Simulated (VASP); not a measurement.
Set up this calculation in VASP 6.6.1, as the native input.

| Item | Value |
| --- | --- |
| Task | single point |
| Functional | PBE |
| Potentials or basis | VASP PAW PBE potentials, release 64 (Si, Ni, Cu) |
| Cutoff | 520 eV |
| k mesh | 2 × 2 × 2 |
| Occupations | methfessel-paxton, width 0.1 eV |
| Spin | no spin polarisation |
| Dipole correction | no |
| Further INCAR settings | LREAL = Auto; ALGO = Normal; EDIFF = 1e-06; NBANDS = 140 |

The structure of CuSi16Ni16 (a cell with a defect) lies in POSCAR:

```
CuSi16Ni16
1.0
   -5.1384089300      3.3970617500      5.5985038700
    5.1384089300     -3.3970617500      5.5985038700
    5.1384089300      3.3970617500     -5.5985038700
Si Ni Cu
16 16 1
Direct
    0.1688120000      0.2080528600      0.7959525600
    0.1557583200      0.7123776600      0.2409985500
    0.6624258800      0.2081232600      0.2894932100
    0.7214303700      0.7123745200      0.8070108000
    0.3318118000      0.2979872700      0.2163052300
    0.3116745100      0.8045129800      0.7430846600
    0.8248859200      0.2882062200      0.7136887500
    0.8376496500      0.7935357700      0.2064810500
    0.3369304500      0.1197179300      0.5510982400
    0.3333451200      0.6191815000      0.0331299700
    0.8188495000      0.1196664400      0.0330196500
    0.8362813800      0.6192130400      0.5360782400
    0.1508159600      0.3509759000      0.4503957700
    0.1675003200      0.8783131600      0.9612281500
    0.6664178600      0.3783358500      0.9621082000
    0.6715179200      0.8891910200      0.4678751300
    0.4632332200      0.0973283600      0.8843213900
    0.4836596300      0.6059899300      0.3726276100
    0.9605866600      0.0949632600      0.3847620900
    0.9738462300      0.5869459700      0.8632274100
    0.0235385300      0.3955729900      0.1164665500
    0.0242348600      0.9067242100      0.6137856000
    0.5293038300      0.3955934600      0.6221987600
    0.5432670100      0.9067314200      0.1327560500
    0.0295691000      0.4052150100      0.6260592700
    0.0410657400      0.9365608500      0.1458366100
    0.5316771900      0.4108252300      0.1292722200
    0.5356359300      0.9167205800      0.6311500100
    0.4637389100      0.0867514800      0.3683660700
    0.4749578800      0.5869397200      0.8809329500
    0.9685570100      0.0866435500      0.8732467600
    0.9561316600      0.5867446200      0.3623358300
    0.3366248500      0.6156584900      0.5289377200
```

One way to write it, as run:

INCAR

```
PREC = Accurate
ENCUT = 520
EDIFF = 1E-6
ISMEAR = 1
SIGMA = 0.1
LREAL = Auto
LASPH = True
NELM = 100
ALGO = Normal
ISIF = 2
LWAVE = False
LCHARG = False
GGA = PE
NBANDS = 140
```

KPOINTS

```
regular mesh
0
Gamma
  2 2 2
```

Potentials or basis: VASP PAW PBE potentials, release 64 (Si, Ni, Cu).

Launch:

```bash
$ cat potpaw_PBE.64/Si/POTCAR potpaw_PBE.64/Ni/POTCAR potpaw_PBE.64/Cu/POTCAR > POTCAR
$ mpirun -np 1 vasp_std > vasp.out
```

It gave:

* Pressure: 6.4 GPa
* Largest force: 0.592 eV/Å
* Band gap on the k mesh: zero (an odd number of electrons rules out a gap without spin polarisation)

Caveat: the k points lie up to 0.54 Å⁻¹ apart, too coarse for converged energies and pressures of a metal; an odd number of electrons without spin polarisation forces a metal; a magnetic or distorted state may lie lower.

It took 28 min on 1 thread of Intel(R) Xeon(R) Platinum 8488C (Sapphire Rapids), with other jobs on the host, peak memory 0.73 GiB.
